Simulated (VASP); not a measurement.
Wanted: the native input for a VASP 6.6.1 run.

* Task: single point
* Functional: r2SCAN
* Potentials or basis: VASP PAW PBE potentials, release 64 (B, N)
* Cutoff: 660 eV
* k mesh: 8 × 8 × 5
* Occupations: gaussian, width 0.01 eV
* Spin: no spin polarisation
* Dipole correction: no
* Further INCAR settings: ALGO = Normal; EDIFF = 1e-06; NBANDS = 16

BN:

```
B N
1.0
     2.59384    0.00000    0.00000
    -1.29692    2.24633    0.00000
     0.00000    0.00000    4.29478
B N
2 2
Cartesian
  1.2969 0.7488 0.0000
  0.0000 1.4976 2.1474
  1.2969 0.7488 1.6105
  0.0000 1.4976 3.7579
```

One way to write it, as run:

POSCAR

```
BN
1.0
    2.5938439328      0.0000000000      0.0000000000
   -1.2969219664      2.2463347352      0.0000000000
    0.0000000000      0.0000000000      4.2947755023
B N
2 2
Direct
    0.6666666667      0.3333333333      0.0000000000
    0.3333333333      0.6666666667      0.5000000000
    0.6666666667      0.3333333333      0.3750000000
    0.3333333333      0.6666666667      0.8750000000
```

INCAR.step1

```
SYSTEM = BN
  PREC = Accurate
  ENCUT = 660
  ISMEAR = 0
  SIGMA = 0.01
  LREAL = .FALSE.
  LASPH = .TRUE.
  NELM = 120
  NBANDS = 16
  GGA = PE
  ALGO = Normal
  EDIFF = 1E-5
  LWAVE = .TRUE.
  LCHARG = .FALSE.
  GGA_COMPAT = .FALSE.
```

INCAR.step2

```
SYSTEM = BN
  PREC = Accurate
  ENCUT = 660
  EDIFF = 1E-6
  ISMEAR = 0
  SIGMA = 0.01
  LREAL = .FALSE.
  LASPH = .TRUE.
  NELM = 120
  ALGO = Normal
  ISIF = 2
  LWAVE = .FALSE.
  LCHARG = .TRUE.
  METAGGA = R2SCAN
  LMIXTAU = .TRUE.
  LELF = .TRUE.
  LVHAR = .TRUE.
  NBANDS = 16
  ISTART = 1
  GGA_COMPAT = .FALSE.
```

KPOINTS

```
regular mesh
0
G
  8 8 5
  0 0 0
```

Potentials or basis: VASP PAW PBE potentials, release 64 (B, N).

Run with:

```sh
$ cat potpaw_PBE.64/B/POTCAR potpaw_PBE.64/N/POTCAR > POTCAR
$ cp INCAR.step1 INCAR
$ mpirun -np 1 vasp_std > vasp.out
$ cp INCAR.step2 INCAR
$ mpirun -np 1 vasp_std > vasp.out
```

It gave:

```
Pressure               : -19.9 GPa
Largest force          : 0.009 eV/Å
Band gap on the k mesh : 6.12 eV (least direct gap 8.66 eV)
```

Caveat: the cell stands under tension; the PAW data sets were made with another functional, which shifts forces and pressure a little.

Wall time 45 s on 1 thread of Intel(R) Xeon(R) Processor (Emerald Rapids), with other jobs on the host, peak memory 0.16 GiB.
